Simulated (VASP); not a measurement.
GaAs: relaxation of cell and atoms with LDA

GaAs:

```xyz
2
Lattice="0.0000 2.8017 2.8017 2.8017 0.0000 2.8017 2.8017 2.8017 0.0000" Properties=species:S:1:pos:R:3 pbc="T T T"
Ga    0.0000    0.0000    0.0000
As    4.2025    4.2025    4.2025
```

```json
{"Program": "VASP 6.6.1", "Task": "relaxation of cell and atoms", "Functional": "LDA", "Potentials or basis": "VASP PAW LDA potentials, release 64 (Ga_d, As)", "Cutoff": "500 eV", "k mesh": "12 × 12 × 12", "Occupations": "gaussian, width 0.02 eV", "Spin": "no spin polarisation", "Dipole correction": "no", "Further INCAR settings": "ALGO = Normal; EDIFF = 1e-07; IBRION = 2; EDIFFG = -0.002; NSW = 100; ISIF = 3"}
```

The relaxed volume is 22.08 Å³/atom and the relaxed cell is a = 3.968 Å, b = 3.968 Å, c = 3.968 Å, α = 60.00°, β = 60.00°, γ = 60.00°. The space group after relaxing (to 0.1 Å) is F-43m (No. 216), the energy gained by relaxing is 0.1 meV/atom and the ionic steps are 5. The pressure after relaxing is 0.0 GPa. The band gap on the k mesh is 0.50 eV.

The path:
```tsv
step	energy change (eV)	largest force (eV/Å)	pressure (GPa)	volume (Å³)
1	0.0000	0.0000	0.32	43.98
2	-0.0001	0.0000	-0.15	44.26
3	-0.0002	0.0000	0.02	44.17
4	-0.0002	0.0000	-0.03	44.18
5	-0.0002	0.0000	0.01	44.17
```

Final structure:
```
Ga As
1.0
     0.00000    2.80564    2.80564
     2.80564    0.00000    2.80564
     2.80564    2.80564    0.00000
Ga As
1 1
Cartesian
  0.0000 0.0000 0.0000
  4.2085 4.2085 4.2085
```

Levels at points of the mesh, in eV from the valence-band top:
```tsv
k point	band 5	band 6	band 7	band 8	band 9	band 10	band 11	band 12	band 13
(0.00, 0.00, 0.00)	-14.89	-12.93	0.00	0.00	0.00	0.50	3.68	3.68	3.68
(0.50, 0.00, 0.00)	-14.88	-11.09	-6.82	-1.18	-1.18	0.93	4.59	4.59	7.59
(0.50, 0.50, 0.00)	-14.87	-10.32	-6.98	-2.77	-2.77	1.30	1.54	10.22	10.22
```

Wall time 78 s on 1 thread of Intel Xeon 8481C (shared host), peak memory 0.18 GiB.

Caveat: semilocal functionals underestimate gaps, and a narrow one can read as zero. A k mesh can miss the band edges.
